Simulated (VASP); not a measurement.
# Ru (P2_1/m) in VASP: single point with LDA

Aim: the single point of Ru with LDA.

Program: VASP 6.6.1. These are calculated values, not measurements. Logs are shortened: lines on timing, memory, paths and dates and some standing lists are left out, and cuts for length are marked.

## (1) The cell of the first run

The typed cell holds 4 atoms: a = 3.962 Å, b = 5.603 Å, c = 2.726 Å, α = 59.06°, β = 90.00°, γ = 90.00°.

## (2) Single point, LDA

Contents of INCAR:

```
SYSTEM = Ru
  PREC = Accurate
  ENCUT = 560
  EDIFF = 1E-6
  ISMEAR = 0
  SIGMA = 0.1
  LREAL = .FALSE.
  LASPH = .TRUE.
  NELM = 120
  ALGO = Normal
  ISIF = 2
  LWAVE = .FALSE.
  LCHARG = .FALSE.
  NBANDS = 40
  GGA_COMPAT = .FALSE.
```

Contents of KPOINTS:

```
Automatic mesh
0
G
  9 6 15
  0 0 0
```

Contents of POSCAR:

```
Ru
1.0
    3.9621891213      0.0000000000      0.0000000000
    0.0000000000      5.6033814753      0.0011437542
    0.0000000000      1.4013231305      2.3385930335
Ru
4
Direct
    0.2500000000      0.1657551117      0.3364385049
    0.2500000000      0.6657551117      0.3364385049
    0.7500000000      0.3342448883      0.6635614951
    0.7500000000      0.8342448883      0.6635614951
```

Potentials or basis: VASP PAW LDA potentials, release 64 (Ru_sv).

Command:

```
> cat potpaw_LDA.64/Ru_sv/POTCAR > POTCAR
> mpirun -np 1 vasp_std > vasp.out
```

OUTCAR:

```text
SYSTEM = Ru
   PREC = Accurate
   ENCUT = 560
   EDIFF = 1E-6
   ISMEAR = 0
   LREAL = .FALSE.
   LASPH = .TRUE.
   NELM = 120
   ISIF = 2

 ion  position               nearest neighbor table
   1  0.250  0.166  0.336-   3 2.53   3 2.53   4 2.54   4 2.54   3 2.55   3 2.55   2 2.73   2 2.73

   2  0.250  0.666  0.336-   4 2.53   4 2.53   3 2.54   3 2.54   4 2.55   4 2.55   1 2.73   1 2.73

   3  0.750  0.334  0.664-   1 2.53   1 2.53   2 2.54   2 2.54   1 2.55   1 2.55   4 2.73   4 2.73

   4  0.750  0.834  0.664-   2 2.53   2 2.53   1 2.54   1 2.54   2 2.55   2 2.55   3 2.73   3 2.73

  LATTYP: Found a simple monoclinic cell.
 ALAT       =     2.7263022379
 B/A-ratio  =     1.4533198360
 C/A-ratio  =     1.7637172546
 COS(beta)  =    -0.0321986239

  Lattice vectors:

 A1 = (   0.0000000000,   1.4013231305,   2.3385930335)
 A2 = (  -3.9621891213,   0.0000000000,   0.0000000000)
 A3 = (   0.0000000000,  -4.2020583448,   2.3374492793)

Analysis of symmetry for initial positions (statically):
=====================================================================
 Subroutine PRICEL returns following result:

  LATTYP: Found a simple monoclinic cell.
 ALAT       =     2.7253205982
 B/A-ratio  =     1.4538433107
 C/A-ratio  =     1.0003601924
 COS(beta)  =    -0.4717752344

  Lattice vectors:

 A1 = (   0.0000000000,   1.4003676071,  -2.3380211564)
 A2 = (  -3.9621891213,   0.0000000000,   0.0000000000)
 A3 = (   0.0000000000,   1.4013231305,   2.3385930335)

   2 primitive cells build up your supercell.

 Routine SETGRP: Setting up the symmetry group for a
 simple monoclinic supercell.

 Subroutine GETGRP returns: Found  4 space group operations
 (whereof  2 operations were pure point group operations)
 out of a pool of  4 trial point group operations.

The static configuration has the point symmetry S_2 .
 The point group associated with its full space group is C_2h.

Analysis of symmetry for dynamics (positions and initial velocities):
=====================================================================
 Subroutine PRICEL returns following result:

  LATTYP: Found a simple monoclinic cell.
 ALAT       =     2.7253205982
 B/A-ratio  =     1.4538433107
 C/A-ratio  =     1.0003601924
 COS(beta)  =    -0.4717752344

  Lattice vectors:

 A1 = (   0.0000000000,   1.4003676071,  -2.3380211564)
 A2 = (  -3.9621891213,   0.0000000000,   0.0000000000)
 A3 = (   0.0000000000,   1.4013231305,   2.3385930335)

   2 primitive cells build up your supercell.

 Routine SETGRP: Setting up the symmetry group for a
 simple monoclinic supercell.

 Subroutine GETGRP returns: Found  4 space group operations
 (whereof  2 operations were pure point group operations)
 out of a pool of  4 trial point group operations.

The dynamic configuration has the point symmetry S_2 .
 The point group associated with its full space group is C_2h.

 Subroutine INISYM returns: Found  4 space group operations
 (whereof  2 operations are pure point group operations),
 and found     2 'primitive' translations

----------------------------------------------------------------------------------------

                                     Primitive cell

  volume of cell :      25.9571

  direct lattice vectors                    reciprocal lattice vectors
     0.000000000  1.400367607 -2.338021156     0.000000000  0.356970994 -0.213902848
    -3.962189121  0.000000000  0.000000000    -0.252385732  0.000000000  0.000000000
     0.000000000  1.401323131  2.338593033     0.000000000  0.356883700  0.213756994

  length of vectors
     2.725320598  3.962189121  2.726302238     0.416152278  0.252385732  0.416002437

  position of ions in fractional coordinates (direct lattice)
     0.331510223  0.750000000  0.667948728
     0.668489777  0.250000000  0.332051272

  ion indices of the primitive-cell ions
   primitive index   ion index
                 1           1
                 2           3

----------------------------------------------------------------------------------------

 KPOINTS: Automatic mesh

Automatic generation of k-mesh.
 Grid dimensions read from file:
 generate k-points for:    9    6   15

 Generating k-lattice:

  Cartesian coordinates                     Fractional coordinates (reciprocal lattice)
     0.028042859  0.000000000  0.000000000     0.111111111  0.000000000  0.000000000
     0.000000000  0.029747583 -0.017825237     0.000000000  0.166666667  0.000000000
     0.000000000 -0.000005820  0.028510656     0.000000000 -0.000000000  0.066666667

  Length of vectors
     0.028042859  0.034679357  0.028510657

  Shift w.r.t. Gamma in fractional coordinates (k-lattice)
     0.000000000  0.000000000  0.000000000

 Subroutine IBZKPT returns following result:
 ===========================================

 Found    230 irreducible k-points:

 Following reciprocal coordinates:
            Coordinates               Weight
  0.000000  0.000000  0.000000      1.000000
  0.111111  0.000000  0.000000      2.000000
  0.222222  0.000000  0.000000      2.000000
  0.333333  0.000000  0.000000      2.000000
  0.444444  0.000000  0.000000      2.000000
  0.000000  0.166667  0.000000      2.000000
[... 16 lines left out ...]
  0.222222  0.000000  0.066667      4.000000
  0.333333  0.000000  0.066667      4.000000
 [... further k-points ...]
   k-points           NKPTS =    230   k-points in BZ     NKDIM =    230   number of bands    NBANDS=     40
   number of dos      NEDOS =    301   number of ions     NIONS =      4
   total plane-waves  NPLWV =  36864
   dimension x,y,z NGX =    32 NGY =   48 NGZ =   24
   dimension x,y,z NGXF=    64 NGYF=   96 NGZF=   48
   ions per type =               4
   NGX,Y,Z   is equivalent  to a cutoff of  13.43, 14.24, 14.63 a.u.
   NGXF,Y,Z  is equivalent  to a cutoff of  26.85, 28.48, 29.27 a.u.
 SYSTEM =  Ru
   PREC   = accura    normal or accurate (medium, high low for compatibility)
   ISTART =      0    job   : 0-new  1-cont  2-samecut
   ICHARG =      2    charge: 1-file 2-atom 10-const
   ISPIN  =      1    spin polarized calculation?
   LNONCOLLINEAR =      F non collinear calculations
   LSORBIT =      F    spin-orbit coupling
   LASPH  =      T    aspherical Exc in radial PAW
   ENCUT  =  560.0 eV  41.16 Ry    6.42 a.u.   7.65 10.81  5.26*2*pi/ulx,y,z
   NELM   =    120;   NELMIN=  2; NELMDL= -5     # of ELM steps
   EDIFF  = 0.1E-05   stopping-criterion for ELM
   LREAL  =      F    real-space projection
[... 7 lines left out ...]
   TEBEG  =    0.0;   TEEND  =   0.0 temperature during run
   PSTRESS=    0.0 pullay stress
   NELECT =      64.0000    total number of electrons
   NUPDOWN=      -1.0000    fix difference up-down
   EMIN   =  10.00;   EMAX   =-10.00  energy-range for DOS
   EFERMI =   0.00;   METHOD = LEGACY
   ISMEAR =     0;   SIGMA  =   0.10  broadening in eV -4-tet -1-fermi 0-gaus
   EFERMI_NEDOS =   21; number of points for ismear=-14 and -15
   IALGO  =     38    algorithm
   IMIX   =      4    mixing-type and parameters
     AMIX     =   0.40;   BMIX     =  1.00
     AMIX_MAG =   1.60;   BMIX_MAG =  1.00
  volume/ion in A,a.u.               =      12.98        87.58
  Fermi-wavevector in a.u.,A,eV,Ry     =   1.755386  3.317198 41.924698  3.081378
  Thomas-Fermi vector in A             =   2.825141
   LORBIT       =      0    0 simple, 1 ext, 2 COOP (PROOUT), +10 PAW based schemes
   GGA     = CA    functional components
   LHFCALC =     F    Hartree Fock is set to
   AEXX    =    0.0000 exact exchange contribution
   IVDW    =     0    specifies the selected vdW correction
   LEPSILON=     F    determine dielectric tensor
   LRPA    =     F    only Hartree local field effects (RPA)
 non-spin polarized calculation
 Gauss-broadening in eV      SIGMA  =   0.10
  energy-cutoff  :      560.00
  volume of cell :       51.91
 maximum number of plane-waves:      1578
 NGX is ok and might be reduce to    32

 number of electron      63.9999994 magnetization

 Free energy of the ion-electron system (eV)
  ---------------------------------------------------
  ext. energy  EPLUGINS =         0.00000000
  ---------------------------------------------------
  free energy    TOTEN  =       -42.31977025 eV

  energy without entropy =      -42.30695883  energy(sigma->0) =      -42.31336454

 E-fermi :  15.9268     XC(G=0): -14.7821

 val. band max:       15.9261351877   @ k =   0.1111   0.3333   0.4000
 cond. band min:      15.9286295807   @ k =   0.3333   0.3333   0.2667
 fundamental gap:      0.0024943930
 Fermi energy:        15.9268204675

 k-point     1 :       0.0000    0.0000    0.0000
  band No.  band energies     occupation
      1     -56.9427      2.00000
      2     -56.7425      2.00000
      3     -56.6235      2.00000
      4     -56.5933      2.00000
      5     -27.8802      2.00000
      6     -27.4114      2.00000
[... 32 lines left out ...]
     39      19.8777      0.00000
     40      21.8368      0.00000

 k-point     2 :       0.1111    0.0000    0.0000
  band No.  band energies     occupation
      1     -56.9324      2.00000
      2     -56.7389      2.00000
      3     -56.6270      2.00000
      4     -56.6041      2.00000
      5     -27.8351      2.00000
      6     -27.5199      2.00000
[... 32 lines left out ...]
     39      19.6774      0.00000
     40      21.7031      0.00000

 k-point     3 :       0.2222    0.0000    0.0000
  band No.  band energies     occupation
      1     -56.9027      2.00000
      2     -56.7285      2.00000
      3     -56.6373      2.00000
      4     -56.6350      2.00000
      5     -27.7044      2.00000
      6     -27.6296      2.00000
[... 32 lines left out ...]
     39      19.0788      0.00000
     40      21.2956      0.00000

 k-point     4 :       0.3333    0.0000    0.0000
  band No.  band energies     occupation
      1     -56.8569      2.00000
      2     -56.7126      2.00000
      3     -56.6822      2.00000
      4     -56.6531      2.00000
      5     -27.6861      2.00000
      6     -27.5016      2.00000
[... 32 lines left out ...]
     39      18.1361      0.00000
     40      20.6199      0.00000
[... 772 lines left out ...]
     39      19.3739      0.00000
     40      22.2387      0.00000

 k-point    23 :       0.2222    0.0000    0.0667
  band No.  band energies     occupation
      1     -56.8958      2.00000
      2     -56.7287      2.00000
      3     -56.6372      2.00000
      4     -56.6333      2.00000
      5     -27.6933      2.00000
      6     -27.6136      2.00000
[... 32 lines left out ...]
     39      19.0117      0.00000
     40      21.7636      0.00000

 k-point    24 :       0.3333    0.0000    0.0667
  band No.  band energies     occupation
      1     -56.8508      2.00000
      2     -56.7127      2.00000
      3     -56.6796      2.00000
      4     -56.6530      2.00000
      5     -27.6698      2.00000
      6     -27.5000      2.00000
[... 32 lines left out ...]
     39      18.6825      0.00000
     40      20.9991      0.00000

 [... further k-points ...]
[... 5 lines left out ...]
  --------------------------------------------------------------------------------------
  -------------------------------------------------------------------------------------
  Total       11.9794593     -3.7906993      0.1965648      0.0000000     -0.0020685      0.0000000
  in kB      369.7097294   -116.9884528      6.0663783      0.0000000     -0.0638375      0.0000000
  external PRESSURE =      86.2625516 kB  Pullay stress =       0.0000000 kB

 VOLUME and BASIS-vectors are now :
 -----------------------------------------------------------------------------
  energy-cutoff  :      560.00
  volume of cell :       51.91
      direct lattice vectors                 reciprocal lattice vectors
     3.962189121  0.000000000  0.000000000     0.252385732  0.000000000  0.000000000
     0.000000000  5.603381475  0.001143754     0.000000000  0.178485497 -0.106951424
     0.000000000  1.401323131  2.338593034     0.000000000 -0.000087293  0.427659842

 POSITION                                       TOTAL-FORCE (eV/Angst)
 -----------------------------------------------------------------------------------
      0.99055      1.40025      0.78698        -0.000000     -0.000605      0.001152
      0.99055      4.20194      0.78755        -0.000000     -0.000605      0.001152
      2.97164      2.80277      1.55218         0.000000      0.000605     -0.001152
      2.97164      5.60446      1.55275         0.000000      0.000605     -0.001152
 -----------------------------------------------------------------------------------
    total drift:                                0.000000      0.000000     -0.000000

  FREE ENERGIE OF THE ION-ELECTRON SYSTEM (eV)
  ---------------------------------------------------
  free  energy   TOTEN  =       -42.3197702501 eV

  energy  without entropy=      -42.3069588295  energy(sigma->0) =      -42.31336454
```

Wall time 6 min (1 thread of Intel Xeon Platinum 8259CL at 2.50GHz (Skylake/Cascade Lake), shared host); peak memory 0.43 GiB.

Results:

```yaml
Free_energy: -42.3198 eV
Pressure: 8.6 GPa
Band_gap_on_the_k_mesh: zero (bands 32 and 33 overlap by 2.12 eV)
```

Stress tensor (GPa, compression positive):
```
 36.97   0.00   0.00
  0.00 -11.70  -0.01
  0.00  -0.01   0.61
```

Caveat: the stress differs along the axes, from -12 to 37 GPa.
